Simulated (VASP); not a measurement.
Set up this calculation in VASP 6.6.1, as the native input.

| Item | Value |
| --- | --- |
| Task | single point |
| Functional | PBE |
| Potentials or basis | VASP PAW PBE potentials, release 64 (Fe) |
| Cutoff | 520 eV |
| k mesh | 18 × 18 × 18 |
| Occupations | fermi-dirac, width 0.0612256 eV |
| Spin | no spin polarisation |
| Dipole correction | no |
| Further INCAR settings | ALGO = Normal; EDIFF = 1e-07; NBANDS = 10 |

The structure of Fe lies in POSCAR:

```
Fe
1.0
    0.0000000000      1.7588780190      1.7588780190
    1.7588780190      0.0000000000      1.7588780190
    1.7588780190      1.7588780190      0.0000000000
Fe
1
Direct
    0.0000000000      0.0000000000      0.0000000000
```

One way to write it, as run:

INCAR

```
PREC = Accurate
ENCUT = 520
EDIFF = 1E-7
ISMEAR = -1
SIGMA = 0.06122561905347299
LREAL = False
LASPH = True
NELM = 80
ALGO = Normal
ISIF = 2
LWAVE = False
LCHARG = False
GGA = PE
NBANDS = 10
```

KPOINTS

```
Automatic mesh
0
Gamma
  18 18 18
```

Potentials or basis: VASP PAW PBE potentials, release 64 (Fe).

The run is started by

```sh
$ cat potpaw_PBE.64/Fe/POTCAR > POTCAR
$ mpirun -np 1 vasp_std > vasp.out
```

Results of the run:

```yaml
Pressure: -15.0 GPa
Band_gap_on_the_k_mesh: zero (band 4 reaches 7.28 eV, above the bottom of band 5 at 5.49 eV)
```

Caveat: the run has no spin polarisation.

It took 40 s on 1 thread of Intel Xeon 6975P-C (shared host), peak memory 0.14 GiB.
